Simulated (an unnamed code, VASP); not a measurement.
# GaSb: VASP beside the unnamed code

INCAR

```
SYSTEM = GaSb
  PREC = Accurate
  ENCUT = 400
  EDIFF = 1E-6
  ISMEAR = 0
  SIGMA = 0.05
  LREAL = .False.
  LASPH = .True.
  NELM = 120
  ALGO = Normal
  ISIF = 2
  LWAVE = .False.
  LCHARG = .True.
  LDIPOL = .True.
  IDIPOL = 3
  DIPOL = 0.5 0.5 0.368
  GGA = PE
  IVDW = 12
  LELF = .True.
  LVHAR = .True.
  LVACPOTAV = .True.
  NBANDS = 26
  GGA_COMPAT = .False.
  NELMDL = -8
```

KPOINTS

```
regular mesh
0
Gamma
  6 6 1
  0 0 0
```

File POSCAR:

```
GaSb
1.0
    4.3491655765      0.0000000000      0.0000000000
   -2.1745827882      3.7664878745      0.0000000000
    0.0000000000      0.0000000000     18.9102903910
Ga Sb
2 2
Direct
    0.3333333333      0.6666666667      0.2752546411
    0.0000000000      1.0000000000      0.4976280214
    0.6666666667      0.3333333333      0.2379656741
    0.3333333333      0.6666666667      0.4603390543
```

Input for the unnamed code:

```yaml
crystal:
  lattice:
    - [4.3491655765, 0.0, 0.0]
    - [-2.1745827882, 3.7664878745, 0.0]
    - [0.0, 0.0, 18.910290391]
  atoms:
    - { symbol: Ga, position: [0.3333333333, 0.6666666667, 0.2752546411] }
    - { symbol: Sb, position: [0.6666666667, 0.3333333333, 0.2379656741] }
    - { symbol: Ga, position: [0.0, 1.0, 0.4976280214] }
    - { symbol: Sb, position: [0.3333333333, 0.6666666667, 0.4603390543] }
basis:
  ecutwfc: 420
kpoints:
  mp_grid: { grid: [6, 6, 1] }
hamiltonian:
  xc: pbe
  pseudopotentials: { kind: paw, paw: { folder: soft_1 } }
  dispersion: d3bj
scf:
  occupations: { method: gaussian, width: 0.05 }
output:
  forces: true
  eigenvalues: true
efield:
  axis: 3
  dipole_correction: true
  ramp_width: 0.04
```

Alike in both runs: task single point; functional PBE; dispersion D3(BJ); k mesh 6 × 6 × 1; occupations gaussian, width 0.05 eV; no spin polarisation.

|  | VASP | unnamed code |
| --- | --- | --- |
| version | VASP 6.6.1 | unnamed code |
| potentials or method | VASP PAW PBE potentials, release 64 (Ga_d, Sb), cutoff 400 eV | scalar-relativistic, plane waves, PAW |
| valence electrons in the cell | 36 | 56 |

VASP gave:

| Quantity | Value |
| --- | --- |
| gap on the k mesh at the Fermi level (eV) | 0.19 |
| least direct gap on the mesh (eV) | 0.19 |
| rms of the force components (eV/Å) | 0.166 |

Q: Estimate the unnamed code's values.

A: gap on the k mesh at the Fermi level (eV): 0.21; least direct gap on the mesh (eV): 0.21; rms of the force components (eV/Å): 0.159.

VASP's potentials hold 36 valence electrons a cell and the unnamed code's 56, so a difference there can come from the potentials and not from the codes.

Spin-orbit coupling is off throughout.

How long it took:

|  | VASP | unnamed code |
| --- | --- | --- |
| wall time | not given | 6.6 s |
| run on | 1 core | 1 thread |
| processor | Intel Xeon Platinum 8259CL (Skylake/Cascade Lake) | Arm Neoverse V2 |
| launch command | `mpirun -np 1 vasp_std > vasp.out` | `dft run input.yaml --threads 1 --pin off --max-ram 3072MiB --backend cpu --events-out ev --progress --plain --runs-dir out` |

Each time is that of a single run on a host shared with other jobs, which can slow it. A time includes anything else that the run computed. The unnamed code was a development build.
